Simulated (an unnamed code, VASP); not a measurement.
## Si3N4: VASP beside the unnamed code

```xyz
28
Lattice="7.7809 0.0000 0.0000 -3.8904 6.7385 0.0000 0.0000 0.0000 5.6407" Properties=species:S:1:pos:R:3 pbc="T T T"
Si   -1.3873    3.4919    3.8910
Si    1.5601    3.7911    3.8910
Si   -0.1727    6.1940    3.8910
Si    3.7177    0.5445    1.0706
Si    2.5031    3.2466    1.0706
Si    5.4505    2.9474    1.0706
Si    1.2932    1.1375    2.6743
Si    6.1492    0.5512    2.6743
Si    4.2289    5.0498    2.6743
Si    0.3385    1.6887    5.4946
Si   -2.5973    5.6010    5.4946
Si    2.2588    6.1873    5.4946
N     0.0000    0.0000    2.8203
N     0.0000    0.0000    0.0000
N     0.0000    4.4923    3.5920
N     3.8905    2.2462    0.7716
N     2.7225    4.1388    2.6365
N     2.8354    0.2884    2.6365
N     6.1135    2.3113    2.6365
N     2.2230    4.4272    5.4568
N    -1.1679    2.5997    5.4568
N    -1.0551    6.4501    5.4568
N     1.1843    2.1294    4.1059
N     1.4543    6.6994    4.1059
N    -2.6385    4.6482    4.1059
N     1.2519    2.0903    1.2855
N     5.0747    4.6091    1.2855
N     5.3447    0.0391    1.2855
```

Alike in both runs: task electric field gradients; functional PBE; k mesh 4 × 4 × 4; occupations fermi-dirac, width 0.02 eV; no spin polarisation.

|  | VASP | unnamed code |
| --- | --- | --- |
| version | VASP 6.6.1 | unnamed code |
| potentials or method | VASP PAW PBE potentials, release 64 (Si, N) | plane-wave PAW, scalar-relativistic |
| plane-wave cutoff (eV) | 520 | 420 |
| valence electrons in the cell | 128 | 128 |

|  | VASP | unnamed code | unnamed code less VASP |
| --- | --- | --- | --- |
| gap on the k mesh at the Fermi level (eV) | 4.85 | 4.86 | +0.007 |
| pressure (GPa) | 3.5 | 3.8 | +0.27 |
| traceless stress, the component that is largest in VASP (GPa) | -0.46 | -0.45 | +0.010 |
| rms of the force components (eV/Å) | 0.858 | 0.856 | -0.0020 |
| size of Vzz on the site where it differs most (V/Å²) | 41.9 | 44.8 | +2.97 |

Atom by atom the forces differ by 0.005 eV/Å (rms over components).

Time and hardware:

|  | VASP | unnamed code |
| --- | --- | --- |
| wall time | not given | 43 s |
| run on | 1 core | 1 thread |
| processor | AMD EPYC 9R45 (Zen 5) | not recorded |
| launch command | `mpirun -np 1 vasp_std > vasp.out` | `dft run input.yaml --threads 1 --pin off --max-ram 2560MiB --backend cpu --events-out ev --progress --plain --runs-dir out` |

Each time is that of a single run on a shared host, so it is rough. A time includes anything else that the run computed. The unnamed code was a development build. These times show the scale of the cost.
